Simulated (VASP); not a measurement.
# Si3N4 (Fd-3m) in VASP: a series of runs, part 2 of 2

VASP 6.6.1. Earlier steps stand in the parts before.

## Step 3: Relaxation of cell and atoms, LDA

This run uses another cell than the first one, of 8.43 Å³/atom.

The input, INCAR:

```
ALGO = Normal
EDIFF = 1E-7
EDIFFG = -0.05
ENCUT = 600
IBRION = 2
ISIF = 3
ISMEAR = 0
LASPH = True
LCHARG = False
LREAL = False
LWAVE = False
NELM = 80
NSW = 100
PREC = Accurate
SIGMA = 0.1
```

The input, KPOINTS:

```
k-points
0
Gamma
  4 4 4
```

The input, POSCAR:

```
Si3N4
1.0
    0.0000000000      3.8937180000      3.8937180000
    3.8937180000      0.0000000000      3.8937180000
    3.8937180000      3.8937180000      0.0000000000
Si N
6 8
Direct
    0.6250000000      0.6250000000      0.1250000000
    0.6250000000      0.1250000000      0.6250000000
    0.1250000000      0.6250000000      0.6250000000
    0.6250000000      0.6250000000      0.6250000000
    0.2500000000      0.2500000000      0.2500000000
    0.0000000000      0.0000000000      0.0000000000
    0.8675630000      0.8675630000      0.8675630000
    0.8526890000      0.3824370000      0.3824370000
    0.3824370000      0.3824370000      0.8526890000
    0.3824370000      0.8526890000      0.3824370000
    0.8675630000      0.8675630000      0.3973110000
    0.8675630000      0.3973110000      0.8675630000
    0.3824370000      0.3824370000      0.3824370000
    0.3973110000      0.8675630000      0.8675630000
```

Potentials or basis: VASP PAW LDA potentials, release 64 (Si, N).

Launch:

```sh
$ cat potpaw_LDA.64/Si/POTCAR potpaw_LDA.64/N/POTCAR > POTCAR
$ mpirun -np 1 vasp_std > vasp.out
```

OUTCAR:

```text
EDIFF = 1E-7
   EDIFFG = -0.05
   ENCUT = 600
   IBRION = 2
   ISIF = 3
   ISMEAR = 0
   LASPH = True
   LREAL = False
   NELM = 80
   NSW = 100
   PREC = Accurate

 ion  position               nearest neighbor table
   1  0.625  0.625  0.125-   7 1.89  13 1.89  10 1.89  12 1.89   8 1.89  14 1.89   4 2.75   2 2.75
                             3 2.75   4 2.75   2 2.75   3 2.75
   2  0.625  0.125  0.625-   7 1.89  13 1.89   9 1.89  11 1.89   8 1.89  14 1.89   4 2.75   1 2.75
                             1 2.75   3 2.75   4 2.75   3 2.75
   3  0.125  0.625  0.625-   7 1.89  13 1.89  10 1.89  11 1.89  12 1.89   9 1.89   4 2.75   1 2.75
                             2 2.75   1 2.75   2 2.75   4 2.75
   4  0.625  0.625  0.625-   9 1.89  11 1.89  10 1.89   8 1.89  12 1.89  14 1.89   1 2.75   2 2.75
                             3 2.75   1 2.75   2 2.75   3 2.75
   5  0.250  0.250  0.250-   8 1.79   9 1.79  10 1.79  13 1.79
   6  0.000  0.000  0.000-  11 1.79  12 1.79  14 1.79   7 1.79
   7  0.868  0.868  0.868-   6 1.79   2 1.89   3 1.89   1 1.89
   8  0.853  0.382  0.382-   5 1.79   4 1.89   1 1.89   2 1.89
   9  0.382  0.382  0.853-   5 1.79   4 1.89   2 1.89   3 1.89
  10  0.382  0.853  0.382-   5 1.79   4 1.89   1 1.89   3 1.89
  11  0.868  0.868  0.397-   6 1.79   4 1.89   2 1.89   3 1.89
  12  0.868  0.397  0.868-   6 1.79   4 1.89   1 1.89   3 1.89
  13  0.382  0.382  0.382-   5 1.79   2 1.89   3 1.89   1 1.89
  14  0.397  0.868  0.868-   6 1.79   4 1.89   1 1.89   2 1.89

  LATTYP: Found a face centered cubic cell.
 ALAT       =     7.7874360000

  Lattice vectors:

 A1 = (   0.0000000000,   3.8937180000,   3.8937180000)
 A2 = (   3.8937180000,   0.0000000000,   3.8937180000)
 A3 = (   3.8937180000,   3.8937180000,   0.0000000000)

Analysis of symmetry for initial positions (statically):
=====================================================================
 Subroutine PRICEL returns:
 Original cell was already a primitive cell.

 Routine SETGRP: Setting up the symmetry group for a
 face centered cubic supercell.

 Subroutine GETGRP returns: Found 48 space group operations
 (whereof 24 operations were pure point group operations)
 out of a pool of 48 trial point group operations.

The static configuration has the point symmetry T_d .
 The point group associated with its full space group is O_h .

Analysis of symmetry for dynamics (positions and initial velocities):
=====================================================================
 Subroutine PRICEL returns:
 Original cell was already a primitive cell.
[... 150 lines left out ...]
  energy-cutoff  :      600.00
  volume of cell :      118.07
 maximum number of plane-waves:      3972
 NGX is ok and might be reduce to    48

--------------------------------------- Ionic step        1  -------------------------------------------

 number of electron      64.0000000 magnetization

 Free energy of the ion-electron system (eV)
  ---------------------------------------------------
  ext. energy  EPLUGINS =         0.00000000
  ---------------------------------------------------
  free energy    TOTEN  =      -125.42524959 eV

  energy without entropy =     -125.42524959  energy(sigma->0) =     -125.42524959

------------------------ aborting loop because EDIFF is reached ----------------------------------------

  FORCE on cell =-STRESS in cart. coord.  units (eV):
  Direction    XX          YY          ZZ          XY          YZ          ZX
  --------------------------------------------------------------------------------------
  -------------------------------------------------------------------------------------
  Total       -7.8878029     -7.8878029     -7.8878029      0.0000000      0.0000000      0.0000000
  in kB     -107.0392727   -107.0392727   -107.0392727      0.0000000      0.0000000      0.0000000
  external PRESSURE =    -107.0392727 kB  Pullay stress =       0.0000000 kB
[... 35 lines left out ...]
--------------------------------------- Ionic step        2  -------------------------------------------

 number of electron      64.0000000 magnetization

 E-fermi :  10.6234     XC(G=0): -12.8868

 val. band max:       10.1087697946   @ k =   0.0000   0.0000   0.0000
 cond. band min:      13.6650934090   @ k =   0.0000   0.0000   0.0000
 fundamental gap:      3.5563236144
 Fermi energy:        10.6233644044

 k-point     1 :       0.0000    0.0000    0.0000
  band No.  band energies     occupation
      1      -9.3763      2.00000
      2      -5.7260      2.00000
      3      -4.6804      2.00000
      4      -4.6804      2.00000
      5      -4.6804      2.00000
      6      -3.5649      2.00000
[... 524 lines left out ...]
--------------------------------------- Ionic step        6  -------------------------------------------

 number of electron      64.0000001 magnetization

 Free energy of the ion-electron system (eV)
  ---------------------------------------------------
  ext. energy  EPLUGINS =         0.00000000
  ---------------------------------------------------
  free energy    TOTEN  =      -125.56736053 eV

  energy without entropy =     -125.56736053  energy(sigma->0) =     -125.56736053

 E-fermi :   9.9034     XC(G=0): -12.6660

 val. band max:        9.4427112695   @ k =   0.0000   0.0000   0.0000
 cond. band min:      12.8172327096   @ k =   0.0000   0.0000   0.0000
 fundamental gap:      3.3745214401
 Fermi energy:         9.9033848057

 k-point     1 :       0.0000    0.0000    0.0000
  band No.  band energies     occupation
      1      -9.5255      2.00000
      2      -6.0458      2.00000
      3      -5.0729      2.00000
      4      -5.0729      2.00000
      5      -5.0729      2.00000
      6      -4.0282      2.00000
[... 374 lines left out ...]
  FREE ENERGIE OF THE ION-ELECTRON SYSTEM (eV)
  ---------------------------------------------------
  free  energy   TOTEN  =      -125.5673605338 eV

  energy  without entropy=     -125.5673605338  energy(sigma->0) =     -125.56736053

 reached required accuracy - stopping structural energy minimisation
```

OSZICAR:

```text
N       E                     dE             d eps       ncg     rms          rms(c)
DAV:   1     0.289887970654E+03    0.28989E+03   -0.35867E+04   640   0.169E+03
DAV:   2    -0.120365011330E+03   -0.41025E+03   -0.39437E+03   816   0.304E+02
DAV:   3    -0.139246570776E+03   -0.18882E+02   -0.18730E+02   768   0.697E+01
[... 53 lines left out ...]
DAV:   3    -0.125567361713E+03    0.91720E-04   -0.30575E-04   768   0.101E-01    0.254E-02
DAV:   4    -0.125567361382E+03    0.33089E-06   -0.78448E-05   760   0.423E-02    0.187E-02
DAV:   5    -0.125567361235E+03    0.14782E-06   -0.66126E-06   816   0.156E-02    0.428E-03
DAV:   6    -0.125567360520E+03    0.71431E-06   -0.36968E-06   736   0.109E-02    0.204E-03
DAV:   7    -0.125567360534E+03   -0.13594E-07   -0.32041E-07   680   0.281E-03
   6 F= -.12556736E+03 E0= -.12556736E+03  d E =-.117546E-02
```

CONTCAR:

```text
Si3N4
   1.00000000000000
    -0.0000000000000000    3.8473958904205956    3.8473958904205956
     3.8473958904205956    0.0000000000000000    3.8473958904205956
     3.8473958904205956    3.8473958904205956   -0.0000000000000000
  Si              N
     6     8
Direct
     0.6250000000000000    0.6250000000000000    0.1250000000000000
[... 17 lines left out ...]
  0.00000000E+00  0.00000000E+00  0.00000000E+00
  0.00000000E+00  0.00000000E+00  0.00000000E+00
  0.00000000E+00  0.00000000E+00  0.00000000E+00
  0.00000000E+00  0.00000000E+00  0.00000000E+00
  0.00000000E+00  0.00000000E+00  0.00000000E+00
  0.00000000E+00  0.00000000E+00  0.00000000E+00
  0.00000000E+00  0.00000000E+00  0.00000000E+00
  0.00000000E+00  0.00000000E+00  0.00000000E+00
  0.00000000E+00  0.00000000E+00  0.00000000E+00
  0.00000000E+00  0.00000000E+00  0.00000000E+00
  0.00000000E+00  0.00000000E+00  0.00000000E+00
```

Run time: 3 min. Hardware: 1 thread of Intel Xeon 8481C, shared host; peak memory 0.26 GiB.

Results:

* Free energy: -125.5674 eV
* Relaxed volume: 8.14 Å³/atom
* Relaxed cell: a = 5.441 Å, b = 5.441 Å, c = 5.441 Å, α = 60.00°, β = 60.00°, γ = 60.00°
* Space group after relaxing (to 0.1 Å): Fd-3m (No. 227)
* Energy gained by relaxing: 10.2 meV/atom
* Ionic steps: 6
* Pressure after relaxing: 0.1 GPa
* Band gap on the k mesh: 3.37 eV

Forces on the atoms (eV/Å):
```
Si   0.000  0.000  0.000
Si   0.000  0.000  0.000
Si   0.000  0.000  0.000
Si   0.000  0.000  0.000
Si   0.000  0.000  0.000
Si   0.000  0.000  0.000
N    0.001  0.001  0.001
N   -0.001  0.001  0.001
N    0.001  0.001 -0.001
N    0.001 -0.001  0.001
N   -0.001 -0.001  0.001
N   -0.001  0.001 -0.001
N   -0.001 -0.001 -0.001
N    0.001 -0.001 -0.001
```

The path:
```tsv
step	energy change (eV)	largest force (eV/Å)	pressure (GPa)	volume (Å³)
1	0.0000	0.1129	-10.70	118.07
2	0.1353	0.4795	17.01	108.70
3	-0.1409	0.1144	-0.23	114.05
4	-0.1409	0.1192	0.00	113.97
5	-0.1408	0.1201	0.18	113.83
6	-0.1421	0.0021	0.09	113.90
```

Final structure:
```
Si N
1.0
     0.00000    3.84740    3.84740
     3.84740    0.00000    3.84740
     3.84740    3.84740    0.00000
Si N
6 8
Direct
  0.62500 0.62500 0.12500
  0.62500 0.12500 0.62500
  0.12500 0.62500 0.62500
  0.62500 0.62500 0.62500
  0.25000 0.25000 0.25000
  0.00000 0.00000 0.00000
  0.86758 0.86758 0.86758
  0.85274 0.38242 0.38242
  0.38242 0.38242 0.85274
  0.38242 0.85274 0.38242
  0.86758 0.86758 0.39726
  0.86758 0.39726 0.86758
  0.38242 0.38242 0.38242
  0.39726 0.86758 0.86758
```

## Step 4: Relaxation of cell and atoms, LDA

The input, INCAR:

```
SYSTEM = Si3N4
ALGO     = Normal         ! electronic algorithm
EDIFF    = 1E-6           ! SCF threshold, eV
EDIFFG   = -0.002         ! ionic threshold
ENCUT    = 600            ! plane-wave cutoff, eV
IBRION   = 2              ! ionic algorithm
ISIF     = 3              ! what is computed and relaxed
ISMEAR   = 0              ! smearing method
LASPH    = .TRUE.         ! aspherical terms in the spheres
LCHARG   = .FALSE.        ! write CHGCAR
LREAL    = .FALSE.        ! projectors in reciprocal space
LWAVE    = .FALSE.        ! write WAVECAR
NELM     = 80             ! most SCF steps
NSW      = 100            ! ionic steps
PREC     = Accurate       ! precision mode
SIGMA    = 0.02           ! smearing width, eV
```

The input, KPOINTS:

```
k-points
0
G
  6 6 6
  0 0 0
```

The input, POSCAR:

```
Si3N4
1.0
    0.0000000000      3.8447059991      3.8447059991
    3.8447059991      0.0000000000      3.8447059991
    3.8447059991      3.8447059991      0.0000000000
Si N
6 8
Direct
    0.6250000000      0.6250000000      0.1250000000
    0.6250000000      0.1250000000      0.6250000000
    0.1250000000      0.6250000000      0.6250000000
    0.6250000000      0.6250000000      0.6250000000
    0.2500000000      0.2500000000      0.2500000000
    0.0000000000      0.0000000000      0.0000000000
    0.8675701074      0.8675701074      0.8675701074
    0.8527103222      0.3824298926      0.3824298926
    0.3824298926      0.3824298926      0.8527103222
    0.3824298926      0.8527103222      0.3824298926
    0.8675701074      0.8675701074      0.3972896778
    0.8675701074      0.3972896778      0.8675701074
    0.3824298926      0.3824298926      0.3824298926
    0.3972896778      0.8675701074      0.8675701074
```

Launch:

```sh
$ cat potpaw_LDA.64/Si/POTCAR potpaw_LDA.64/N/POTCAR > POTCAR
$ mpirun -np 1 vasp_std > vasp.out
```

It took 4.2 min on 1 thread of Intel Xeon 8481C, shared host; peak memory 0.28 GiB.

Results (log left out):

* Free energy: -125.5642 eV
* Relaxed volume: 8.14 Å³/atom
* Relaxed cell: a = 5.442 Å, b = 5.442 Å, c = 5.442 Å, α = 60.00°, β = 60.00°, γ = 60.00°
* Space group after relaxing (to 0.1 Å): Fd-3m (No. 227)
* Energy gained by relaxing: 0.1 meV/atom
* Ionic steps: 6
* Pressure after relaxing: 0.0 GPa
* Band gap on the k mesh: 3.34 eV (least direct gap 3.37 eV)

The path:
```tsv
step	energy change (eV)	largest force (eV/Å)	pressure (GPa)	volume (Å³)
1	0.0000	0.0167	0.82	113.66
2	0.0008	0.0440	-1.15	114.34
3	-0.0007	0.0084	0.00	113.94
4	-0.0007	0.0078	0.02	113.94
5	-0.0007	0.0077	0.00	113.95
6	-0.0007	0.0002	0.01	113.94
```

Final structure:
```cif
data_structure
_symmetry_space_group_name_H-M 'P 1'
_symmetry_Int_Tables_number 1
_cell_length_a 5.4417
_cell_length_b 5.4417
_cell_length_c 5.4417
_cell_angle_alpha 60.000
_cell_angle_beta 60.000
_cell_angle_gamma 60.000
_cell_volume 113.94
loop_
_atom_site_label
_atom_site_type_symbol
_atom_site_fract_x
_atom_site_fract_y
_atom_site_fract_z
_atom_site_occupancy
Si1 Si 0.62500 0.62500 0.12500 1
Si2 Si 0.62500 0.12500 0.62500 1
Si3 Si 0.12500 0.62500 0.62500 1
Si4 Si 0.62500 0.62500 0.62500 1
Si5 Si 0.25000 0.25000 0.25000 1
Si6 Si 0.00000 0.00000 0.00000 1
N1 N 0.86758 0.86758 0.86758 1
N2 N 0.85274 0.38242 0.38242 1
N3 N 0.38242 0.38242 0.85274 1
N4 N 0.38242 0.85274 0.38242 1
N5 N 0.86758 0.86758 0.39726 1
N6 N 0.86758 0.39726 0.86758 1
N7 N 0.38242 0.38242 0.38242 1
N8 N 0.39726 0.86758 0.86758 1
```

Levels at points of the mesh, in eV from the valence-band top:
```tsv
k point	band 28	band 29	band 30	band 31	band 32	band 33	band 34	band 35	band 36	band 37
(0.00, 0.00, 0.00)	-0.19	-0.19	-0.03	-0.03	-0.03	3.34	3.34	3.34	5.00	6.42
(0.50, 0.00, 0.00)	-0.88	-0.48	-0.48	-0.37	-0.37	4.94	5.71	5.71	6.42	6.87
(0.50, 0.50, 0.00)	-1.73	-1.15	-1.15	-0.47	-0.47	6.66	6.66	6.95	6.95	7.93
```

A k mesh can miss the band edges.

## Step 5: The runs side by side

| task | cell | k mesh | cutoff (eV) | smearing | gap on the mesh (eV) | pressure (GPa) | relaxed volume (Å³/atom) |
| --- | --- | --- | --- | --- | --- | --- | --- |
| single point | a = 5.438 Å, angles 60.0°, 14 atoms | 6 × 6 × 6 | 520 | gaussian 0.02 eV | 3.35 | 0.7 | - |
| relaxation of cell and atoms | relaxed from a = 5.507 Å, angles 60.0°, 14 atoms | 4 × 4 × 4 | 600 | gaussian 0.1 eV | 3.37 | 0.1 | 8.14 |
| relaxation of cell and atoms | relaxed from a = 5.437 Å, angles 60.0°, 14 atoms | 6 × 6 × 6 | 600 | gaussian 0.02 eV | 3.34 | 0.0 | 8.14 |

Alike in all rows: level LDA; potentials or basis VASP PAW LDA potentials, release 64 (Si, N); no spin polarisation.

Total energies depend on the potentials used, so only differences within one code and one set of settings carry meaning.
